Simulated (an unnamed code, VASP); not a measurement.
**SnO2 in VASP and in the unnamed code**

Contents of INCAR:

```
SYSTEM = SnO2
ALGO = Normal
EDIFF = 1E-6
ENCUT = 520
GGA = PS
ISIF = 2
ISMEAR = 0
LASPH = .True.
LCHARG = .False.
LREAL = .False.
LWAVE = .False.
NBANDS = 35
NELM = 80
PREC = Accurate
SIGMA = 0.02
```

KPOINTS

```
k-points
0
Gamma
  6 6 8
  0 0 0
```

POSCAR

```
SnO2
1.0
    4.9830199151      0.0000000000      0.0000000000
    0.0000000000      4.9830199151      0.0000000000
    0.0000000000      0.0000000000      3.1275209543
Sn O
2 4
Direct
    0.5000000000      0.5000000000      0.5000000000
    0.0000000000      0.0000000000      0.0000000000
    0.1921562272      0.8078437728      0.5000000000
    0.8078437728      0.1921562272      0.5000000000
    0.3078437728      0.3078437728      0.0000000000
    0.6921562272      0.6921562272      0.0000000000
```

Input for the unnamed code:

```yaml
crystal:
  lattice:
    - [4.9830199151, 0.0, 0.0]
    - [0.0, 4.9830199151, 0.0]
    - [0.0, 0.0, 3.1275209543]
  atoms:
    - { symbol: Sn, position: [0.5, 0.5, 0.5] }
    - { symbol: Sn, position: [0.0, 0.0, 0.0] }
    - { symbol: O, position: [0.1921562272, 0.8078437728, 0.5] }
    - { symbol: O, position: [0.8078437728, 0.1921562272, 0.5] }
    - { symbol: O, position: [0.3078437728, 0.3078437728, 0.0] }
    - { symbol: O, position: [0.6921562272, 0.6921562272, 0.0] }
basis:
  ecutwfc: 420
kpoints:
  mp_grid: { grid: [6, 6, 8] }
  band_path: { path: [VBM, CBM], npoints: 2 }
hamiltonian:
  xc: pbesol
scf:
  occupations: { method: gaussian, width: 0.02 }
output:
  forces: true
  stress: true
  eigenvalues: true
checkpoint:
  read: start.run
  write: ck
  compress: false
  write_wavefunctions: false
  write_every: 100000
```

Alike in both runs: task single point; functional PBEsol; k mesh 6 × 6 × 8; occupations gaussian, width 0.02 eV; no spin polarisation.

```csv
,VASP,unnamed code
version,VASP 6.6.1,unnamed code
potentials or method,"VASP PAW PBE potentials, release 64 (Sn_d, O)","scalar-relativistic, plane waves, PAW"
plane-wave cutoff (eV),520,420
valence electrons in the cell,52,52
```

The unnamed code gave:

```
gap on the k mesh at the Fermi level (eV)                     : 0.62
least direct gap on the mesh (eV)                             : 0.62
pressure (GPa)                                                : -7.1
traceless stress, the component that is largest in VASP (GPa) : 7.05
rms of the force components (eV/Å)                            : 0.000
```

**Question.** What did VASP give for the same quantities?

**Answer.** gap on the k mesh at the Fermi level (eV): 0.61; least direct gap on the mesh (eV): 0.61; pressure (GPa): -6.5; traceless stress, the component that is largest in VASP (GPa): 7.34; rms of the force components (eV/Å): 0.017.

VASP's potentials were made for PBE, not for PBEsol. Atom by atom the forces differ by 0.017 eV/Å (rms over components). With one functional, cell and mesh, what is left measures potentials, basis and numerics.

Run times:

- unnamed code: 7.4 s of wall time on 1 thread of an Intel Xeon Platinum 8488C (Sapphire Rapids), started by `dft run input.yaml --threads 1 --pin off --max-ram 2560MiB --backend cpu --events-out ev --progress --plain --runs-dir out`.

Each run was timed once on a shared host, so it is rough. A time includes anything else that the run computed. The unnamed code was a development build. These times show the scale of the cost.
